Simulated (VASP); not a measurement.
Input of a VASP 6.6.1 run:

File INCAR:

```
PREC = Accurate
ENCUT = 500
EDIFF = 1E-6
ISMEAR = 0
SIGMA = 0.2
LREAL = F
LASPH = T
NELM = 120
ALGO = Normal
ISIF = 2
LWAVE = F
LCHARG = T
GGA = PE
LELF = T
LVHAR = T
NBANDS = 31
GGA_COMPAT = F
```

The input KPOINTS:

```
Automatic mesh
0
Gamma
  3 3 3
```

File POSCAR:

```
GeSe5
1.0
    6.2103908738     -0.0000000028      0.0000000000
   -3.1051954345      5.3783562655      0.0000000000
    0.0000000000      0.0000000000      3.8965775046
Ge Se
1 5
Direct
    0.0000000000      0.0000000000      0.5000000000
    0.0000000000      0.3258951305      0.0000000000
    0.6741048695      0.6741048695      0.0000000000
    0.3258951305      0.0000000000      0.0000000000
    0.6666666667      0.3333333333      0.5000000000
    0.3333333333      0.6666666667      0.5000000000
```

Potentials or basis: VASP PAW PBE potentials, release 64 (Ge_d, Se).

The run is started by

```sh
$ cat potpaw_PBE.64/Ge_d/POTCAR potpaw_PBE.64/Se/POTCAR > POTCAR
$ mpirun -np 1 vasp_std > vasp.out
```

(1) Estimate the pressure.

(2) Estimate the band gap on the k mesh.

(3) What does it give for the largest force?

## Answers

(1) 0.3 GPa.

(2) zero (bands 22 and 23 overlap by 0.47 eV).

(3) 0.007 eV/Å.

Caveat: the k points lie up to 0.54 Å⁻¹ apart.

The PBE single point behind this (6 atoms in its input) needed 24 s of wall time on one MPI rank of Intel Xeon 8481C. The host was shared, so the time is rough.
